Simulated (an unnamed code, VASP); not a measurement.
## Two plane-wave programs on Mo3W

```
Mo W
1.0
     4.47830    0.00000    0.00000
     0.00000    4.47830    0.00000
     0.00000    0.00000    3.16700
Mo W
3 1
Cartesian
  0.0000 2.2391 0.0000
  0.0000 0.0000 1.5835
  2.2391 0.0000 0.0000
  2.2391 2.2391 1.5835
```

Alike in both runs: functional PBE; k mesh 10 × 10 × 14; occupations gaussian, width 0.1 eV; no spin polarisation.

The unnamed code relaxed the structure, and its values are those at the end. VASP's run is a single point on that final structure, the one shown.

|  | VASP | unnamed code |
| --- | --- | --- |
| version | VASP 6.6.1 | unnamed code |
| potentials or method | VASP PAW PBE potentials, release 64 (Mo_sv, W_sv) | scalar-relativistic, plane waves, PAW |
| plane-wave cutoff (eV) | 520 | 420 |
| valence electrons in the cell | 56 | 56 |

|  | VASP | unnamed code | unnamed code less VASP |
| --- | --- | --- | --- |
| gap on the k mesh at the Fermi level (eV) | none | none | - |
| pressure (GPa) | 0.5 | 0.0 | -0.51 |

A gap of «none» marks a metal or a gap that the smearing closes. The functional is the same, so the differences come from potentials, cutoffs and numerics.

Spin-orbit coupling is off throughout.

Time and hardware:

|  | unnamed code | VASP |
| --- | --- | --- |
| wall time | 39 s | not given |
| run on | 1 thread | 1 core |
| processor | Intel Xeon 6975P-C (Granite Rapids) | AMD EPYC 9R14 (Zen 4) |
| launch command | `dft run input.yaml --threads 1 --pin off --max-ram 2560MiB --backend cpu --events-out ev --progress --plain --runs-dir out` | `mpirun -np 1 vasp_std > vasp.out` |

Each run was timed once on a host shared with other jobs, which can slow it. The unnamed code's time covers its whole relaxation, of 4 steps. The unnamed code was a development build.
